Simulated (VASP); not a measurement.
# Ga (Cmce) in VASP: further runs

Ga is run at these levels: LDA; tasks: single point.

Everything below comes from runs of VASP 6.6.1. Logs are shortened: lines on timing, memory, paths and dates and some standing lists are left out, and cuts for length are marked.

## (1) The cell of the first run

It takes space group Cmce (No. 64, orthorhombic). Conventional cell: a = 4.417 Å, b = 7.491 Å, c = 4.938 Å, α = 90.00°, β = 90.00°, γ = 90.00°. Ga (site symmetry m) has 7 Ga at 2.48 to 2.84 Å within 3.3 Å.

## (2) Single point, LDA (engineering shear strain xz +0.0000, normal strain along z +0.1125)

INCAR

```
ALGO = Fast
EDIFF = 1E-6
ENCUT = 520
GGA = CA
ISIF = 2
ISMEAR = 0
LASPH = True
LCHARG = False
LREAL = False
LWAVE = False
NBANDS = 34
NELM = 100
PREC = Accurate
SIGMA = 0.15
```

KPOINTS

```
k-points
0
Gamma
  10 10 10
```

POSCAR

```
Ga
1.0
    2.2085777266     -3.7454996903      0.0000000000
    2.2085777266      3.7454996903      0.0000000000
    0.0000000000      0.0000000000      4.9384685589
Ga
4
Direct
    0.1560190462      0.8439809538      0.0845038705
    0.6560190462      0.3439809538      0.4154961295
    0.8439809538      0.1560190462      0.9154961295
    0.3439809538      0.6560190462      0.5845038705
```

Potentials or basis: VASP PAW LDA potentials, release 64 (Ga_d).

Run with:

```console
$ cat potpaw_LDA.64/Ga_d/POTCAR > POTCAR
$ mpirun -np 1 vasp_std > vasp.out
```

OUTCAR:

```text
EDIFF = 1E-6
   ENCUT = 520
   GGA = CA
   ISIF = 2
   ISMEAR = 0
   LASPH = True
   LREAL = False
   NELM = 100
   PREC = Accurate

 ion  position               nearest neighbor table
   1  0.156  0.844  0.085-   3 2.48   2 2.75   2 2.75   3 2.75   3 2.75   4 2.84   4 2.84
   2  0.656  0.344  0.415-   4 2.48   1 2.75   1 2.75   4 2.75   4 2.75   3 2.84   3 2.84
   3  0.844  0.156  0.915-   1 2.48   4 2.75   4 2.75   1 2.75   1 2.75   2 2.84   2 2.84
   4  0.344  0.656  0.585-   2 2.48   3 2.75   3 2.75   2 2.75   2 2.75   1 2.84   1 2.84

  LATTYP: Found a base centered orthorhombic cell.
 ALAT       =     4.4171554532
 B/A-ratio  =     1.6958876499
 C/A-ratio  =     1.1180200949

  Lattice vectors:

 A1 = (   2.2085777266,  -3.7454996903,   0.0000000000)
 A2 = (   2.2085777266,   3.7454996903,   0.0000000000)
 A3 = (   0.0000000000,   0.0000000000,   4.9384685589)

Analysis of symmetry for initial positions (statically):
=====================================================================
 Subroutine PRICEL returns:
 Original cell was already a primitive cell.

 Routine SETGRP: Setting up the symmetry group for a
 base centered orthorhombic supercell.

 Subroutine GETGRP returns: Found  8 space group operations
 (whereof  4 operations were pure point group operations)
 out of a pool of  8 trial point group operations.

The static configuration has the point symmetry C_2h.
 The point group associated with its full space group is D_2h.

Analysis of symmetry for dynamics (positions and initial velocities):
=====================================================================
 Subroutine PRICEL returns:
 Original cell was already a primitive cell.

 Routine SETGRP: Setting up the symmetry group for a
 base centered orthorhombic supercell.

 Subroutine GETGRP returns: Found  8 space group operations
 (whereof  4 operations were pure point group operations)
 out of a pool of  8 trial point group operations.

The dynamic configuration has the point symmetry C_2h.
 The point group associated with its full space group is D_2h.

 Subroutine INISYM returns: Found  8 space group operations
 (whereof  4 operations are pure point group operations),
 and found     1 'primitive' translations

----------------------------------------------------------------------------------------

                                     Primitive cell

  volume of cell :      81.7043

  direct lattice vectors                    reciprocal lattice vectors
     2.208577727 -3.745499690  0.000000000     0.226390040 -0.133493537  0.000000000
     2.208577727  3.745499690  0.000000000     0.226390040  0.133493537  0.000000000
     0.000000000  0.000000000  4.938468559     0.000000000  0.000000000  0.202491924

  length of vectors
     4.348170133  4.348170133  4.938468559     0.262817379  0.262817379  0.202491924

  position of ions in fractional coordinates (direct lattice)
     0.156019046  0.843980954  0.084503871
     0.656019046  0.343980954  0.415496129
     0.843980954  0.156019046  0.915496129
     0.343980954  0.656019046  0.584503871

  ion indices of the primitive-cell ions
   primitive index   ion index
                 1           1
                 2           2
                 3           3
                 4           4

----------------------------------------------------------------------------------------

 KPOINTS: k-points

Automatic generation of k-mesh.
 Grid dimensions read from file:
 generate k-points for:   10   10   10

 Generating k-lattice:

  Cartesian coordinates                     Fractional coordinates (reciprocal lattice)
     0.022639004 -0.013349354  0.000000000     0.100000000  0.000000000  0.000000000
     0.022639004  0.013349354  0.000000000     0.000000000  0.100000000  0.000000000
     0.000000000  0.000000000  0.020249192     0.000000000  0.000000000  0.100000000

  Length of vectors
     0.026281738  0.026281738  0.020249192

  Shift w.r.t. Gamma in fractional coordinates (k-lattice)
     0.000000000  0.000000000  0.000000000

 Subroutine IBZKPT returns following result:
 ===========================================

 Found    186 irreducible k-points:

 Following reciprocal coordinates:
            Coordinates               Weight
  0.000000  0.000000  0.000000      1.000000
  0.100000 -0.000000  0.000000      4.000000
  0.200000 -0.000000  0.000000      4.000000
  0.300000  0.000000  0.000000      4.000000
  0.400000 -0.000000  0.000000      4.000000
  0.500000 -0.000000  0.000000      2.000000
[... 16 lines left out ...]
  0.300000  0.300000  0.000000      2.000000
  0.400000  0.300000  0.000000      4.000000
 [... further k-points ...]
   k-points           NKPTS =    186   k-points in BZ     NKDIM =    186   number of bands    NBANDS=     34
   number of dos      NEDOS =    301   number of ions     NIONS =      4
   total plane-waves  NPLWV =  40960
   dimension x,y,z NGX =    32 NGY =   32 NGZ =   40
   dimension x,y,z NGXF=    64 NGYF=   64 NGZF=   80
   ions per type =               4
   NGX,Y,Z   is equivalent  to a cutoff of  12.23, 12.23, 13.47 a.u.
   NGXF,Y,Z  is equivalent  to a cutoff of  24.47, 24.47, 26.93 a.u.
 SYSTEM =  unknown system
   PREC   = accura    normal or accurate (medium, high low for compatibility)
   ISTART =      0    job   : 0-new  1-cont  2-samecut
   ICHARG =      2    charge: 1-file 2-atom 10-const
   ISPIN  =      1    spin polarized calculation?
   LNONCOLLINEAR =      F non collinear calculations
   LSORBIT =      F    spin-orbit coupling
   LASPH  =      T    aspherical Exc in radial PAW
   ENCUT  =  520.0 eV  38.22 Ry    6.18 a.u.   8.08  8.08  9.18*2*pi/ulx,y,z
   NELM   =    100;   NELMIN=  2; NELMDL= -5     # of ELM steps
   EDIFF  = 0.1E-05   stopping-criterion for ELM
   LREAL  =      F    real-space projection
   EDIFFG = 0.1E-04   stopping-criterion for IOM
   NSW    =      0    number of steps for IOM
   IBRION =     -1    ionic relax: 0-MD 1-quasi-New 2-CG
   NFREE  =      0    steps in history (QN), initial steepest desc. (CG)
   ISIF   =      2    stress and relaxation
   ISYM   =      2    0-nonsym 1-usesym 2-fastsym
   POTIM  = 0.5000    time-step for ionic-motion
   TEBEG  =    0.0;   TEEND  =   0.0 temperature during run
   PSTRESS=    0.0 pullay stress
   NELECT =      52.0000    total number of electrons
   NUPDOWN=      -1.0000    fix difference up-down
   EMIN   =  10.00;   EMAX   =-10.00  energy-range for DOS
   EFERMI =   0.00;   METHOD = LEGACY
   ISMEAR =     0;   SIGMA  =   0.15  broadening in eV -4-tet -1-fermi 0-gaus
   EFERMI_NEDOS =   21; number of points for ismear=-14 and -15
   IALGO  =     68    algorithm
   IMIX   =      4    mixing-type and parameters
     AMIX     =   0.40;   BMIX     =  1.00
     AMIX_MAG =   1.60;   BMIX_MAG =  1.00
  volume/ion in A,a.u.               =      20.43       137.84
  Fermi-wavevector in a.u.,A,eV,Ry     =   1.408189  2.661092 26.980312  1.982997
  Thomas-Fermi vector in A             =   2.530372
   LORBIT       =      0    0 simple, 1 ext, 2 COOP (PROOUT), +10 PAW based schemes
   GGA     = CA    functional components
   LHFCALC =     F    Hartree Fock is set to
   AEXX    =    0.0000 exact exchange contribution
   IVDW    =     0    specifies the selected vdW correction
   LEPSILON=     F    determine dielectric tensor
   LRPA    =     F    only Hartree local field effects (RPA)
 non-spin polarized calculation
 RMM-DIIS sequential band-by-band and
 Gauss-broadening in eV      SIGMA  =   0.15
  energy-cutoff  :      520.00
  volume of cell :       81.70
 maximum number of plane-waves:      2226
   NGX = 17   NGY = 17   NGZ = 19

 number of electron      52.0000019 magnetization

 Free energy of the ion-electron system (eV)
  ---------------------------------------------------
  ext. energy  EPLUGINS =         0.00000000
  ---------------------------------------------------
  free energy    TOTEN  =       -14.19682597 eV

  energy without entropy =      -14.18187036  energy(sigma->0) =      -14.18934817

 E-fermi :   4.4542     XC(G=0): -10.7633

 val. band max:        4.4507441126   @ k =  -0.1000   0.1000   0.3000
 cond. band min:       4.4585672262   @ k =   0.5000   0.4000   0.2000
 fundamental gap:      0.0078231136
 Fermi energy:         4.4541617631

 k-point     1 :       0.0000    0.0000    0.0000
  band No.  band energies     occupation
      1     -10.7668      2.00000
      2     -10.7492      2.00000
      3     -10.7389      2.00000
      4     -10.7376      2.00000
      5     -10.7277      2.00000
      6     -10.6678      2.00000
[... 26 lines left out ...]
     33      10.7424      0.00000
     34      11.7550      0.00000

 k-point     2 :       0.1000   -0.0000    0.0000
  band No.  band energies     occupation
      1     -10.7671      2.00000
      2     -10.7537      2.00000
      3     -10.7434      2.00000
      4     -10.7302      2.00000
      5     -10.7177      2.00000
      6     -10.6630      2.00000
[... 26 lines left out ...]
     33      11.0416      0.00000
     34      11.4174      0.00000

 k-point     3 :       0.2000   -0.0000    0.0000
  band No.  band energies     occupation
      1     -10.7645      2.00000
      2     -10.7593      2.00000
      3     -10.7540      2.00000
      4     -10.7156      2.00000
      5     -10.6942      2.00000
      6     -10.6476      2.00000
[... 26 lines left out ...]
     33      10.5251      0.00000
     34      11.2149      0.00000

 k-point     4 :       0.3000    0.0000    0.0000
  band No.  band energies     occupation
      1     -10.7701      2.00000
      2     -10.7640      2.00000
      3     -10.7484      2.00000
      4     -10.6974      2.00000
      5     -10.6726      2.00000
      6     -10.6722      2.00000
[... 26 lines left out ...]
     33      10.0727      0.00000
     34      11.5596      0.00000

 k-point     5 :       0.4000   -0.0000    0.0000
  band No.  band energies     occupation
      1     -10.7769      2.00000
      2     -10.7699      2.00000
      3     -10.7273      2.00000
      4     -10.6914      2.00000
      5     -10.6790      2.00000
      6     -10.6709      2.00000
[... 621 lines left out ...]
 k-point    22 :      -0.2000    0.2000    0.0000
  band No.  band energies     occupation
      1     -10.7828      2.00000
      2     -10.7823      2.00000
      3     -10.7270      2.00000
      4     -10.7086      2.00000
      5     -10.7076      2.00000
      6     -10.6809      2.00000
[... 26 lines left out ...]
     33       9.8522      0.00000
     34      10.0416      0.00000

 k-point    23 :       0.3000    0.3000    0.0000
  band No.  band energies     occupation
      1     -10.8192      2.00000
      2     -10.7504      2.00000
      3     -10.7479      2.00000
      4     -10.6807      2.00000
      5     -10.6695      2.00000
      6     -10.6667      2.00000
[... 26 lines left out ...]
     33      13.4074      0.00000
     34      13.7904      0.00000

 k-point    24 :       0.4000    0.3000    0.0000
  band No.  band energies     occupation
      1     -10.8205      2.00000
      2     -10.7618      2.00000
      3     -10.7414      2.00000
      4     -10.6934      2.00000
      5     -10.6616      2.00000
      6     -10.6609      2.00000
[... 26 lines left out ...]
     33      13.1239      0.00000
     34      13.7564      0.00000

 [... further k-points ...]
[... 5 lines left out ...]
  --------------------------------------------------------------------------------------
  -------------------------------------------------------------------------------------
  Total       -2.7341863     -0.7344284     -3.7563108      0.0000000      0.0000000      0.0000000
  in kB      -53.6159413    -14.4017518    -73.6592614      0.0000000      0.0000000      0.0000000
  external PRESSURE =     -47.2256515 kB  Pullay stress =       0.0000000 kB

 VOLUME and BASIS-vectors are now :
 -----------------------------------------------------------------------------
  energy-cutoff  :      520.00
  volume of cell :       81.70
      direct lattice vectors                 reciprocal lattice vectors
     2.208577727 -3.745499690  0.000000000     0.226390040 -0.133493537  0.000000000
     2.208577727  3.745499690  0.000000000     0.226390040  0.133493537  0.000000000
     0.000000000  0.000000000  4.938468559     0.000000000  0.000000000  0.202491924

 POSITION                                       TOTAL-FORCE (eV/Angst)
 -----------------------------------------------------------------------------------
      2.20858      2.57676      0.41732         0.000000     -0.234725      0.048815
      2.20858     -1.16874      2.05191         0.000000     -0.234725     -0.048815
      2.20858     -2.57676      4.52115         0.000000      0.234725     -0.048815
      2.20858      1.16874      2.88655         0.000000      0.234725      0.048815
 -----------------------------------------------------------------------------------
    total drift:                                0.000000      0.000000      0.000000

  FREE ENERGIE OF THE ION-ELECTRON SYSTEM (eV)
  ---------------------------------------------------
  free  energy   TOTEN  =       -14.1968259717 eV

  energy  without entropy=      -14.1818703602  energy(sigma->0) =      -14.18934817
```

Run time: 5.3 min. Hardware: 1 thread of Intel Xeon 8481C, shared host; peak memory 0.44 GiB.

Results:

```
Free energy            : -14.1968 eV
Pressure               : -4.7 GPa
Largest force          : 0.240 eV/Å
Band gap on the k mesh : zero (bands 26 and 27 overlap by 1.14 eV)
```

Forces in eV/Å, atoms in the order of the input:
```
Ga   0.000 -0.235  0.049
Ga   0.000 -0.235 -0.049
Ga   0.000  0.235 -0.049
Ga   0.000  0.235  0.049
```

Stress tensor (GPa, compression positive):
```
-5.36  0.00  0.00
 0.00 -1.44  0.00
 0.00  0.00 -7.37
```

Caveat: the cell differs from its parent crystal (engineering shear strain xz +0.0000, normal strain along z +0.1125); the stress differs along the axes, from -7 to -1 GPa.

## (3) Single point, LDA (engineering shear strain xz +0.0000, normal strain along z +0.1500)

INCAR

```
ALGO = Fast
EDIFF = 1E-7
ENCUT = 520
ISIF = 2
ISMEAR = 0
LASPH = T
LCHARG = F
LREAL = F
LWAVE = F
NBANDS = 34
NELM = 60
PREC = Accurate
SIGMA = 0.15
```

KPOINTS is that of step 2.

Changes to POSCAR since step 2:

```diff
@@ -4,3 +4,3 @@
     2.2085777266      3.7454996903      0.0000000000
-    0.0000000000      0.0000000000      4.9384685589
+    0.0000000000      0.0000000000      5.1049337912
 Ga
```

Potentials or basis: VASP PAW LDA potentials, release 64 (Ga_d).

Run with:

```console
$ cat potpaw_LDA.64/Ga_d/POTCAR > POTCAR
$ mpirun -np 1 vasp_std > vasp.out
```

It took 6.6 min on 1 thread of Intel Xeon 8481C, shared host; peak memory 0.45 GiB.

Results (log left out):

- Free energy: -14.0630 eV
- Pressure: -5.5 GPa
- Largest force: 0.302 eV/Å
- Band gap on the k mesh: zero (bands 26 and 27 overlap by 1.27 eV)

Forces in eV/Å, atoms in the order of the input:
```
Ga   0.000 -0.296  0.061
Ga   0.000 -0.296 -0.061
Ga   0.000  0.296 -0.061
Ga   0.000  0.296  0.061
```

Stress tensor (GPa, compression positive):
```
-6.45  0.00  0.00
 0.00 -1.89  0.00
 0.00  0.00 -8.22
```

Levels at points of the mesh, in eV from the Fermi level:
| k point | band 23 | band 24 | band 25 | band 26 | band 27 | band 28 | band 29 | band 30 |
| --- | --- | --- | --- | --- | --- | --- | --- | --- |
| (0.00, 0.00, 0.00) | -4.42 | -0.88 | -0.72 | -0.06 | 1.27 | 1.68 | 1.68 | 4.44 |
| (0.50, 0.00, 0.00) | -3.52 | -3.52 | -1.88 | -1.88 | 0.11 | 0.11 | 3.58 | 3.58 |
| (0.50, 0.50, 0.00) | -4.01 | -3.04 | -2.52 | -1.98 | 0.38 | 0.92 | 2.75 | 2.97 |
| (0.00, 0.00, 0.50) | -0.01 | -0.01 | 0.42 | 0.42 | 0.58 | 0.58 | 1.88 | 1.88 |
| (0.50, 0.00, 0.50) | -5.94 | -5.94 | -1.13 | -1.13 | 0.69 | 0.69 | 5.44 | 5.44 |
| (0.50, 0.50, 0.50) | -5.31 | -5.31 | -0.96 | -0.96 | -0.32 | -0.32 | 4.10 | 4.10 |

Caveat: the cell differs from its parent crystal (engineering shear strain xz +0.0000, normal strain along z +0.1500); the stress differs along the axes, from -8 to -2 GPa.
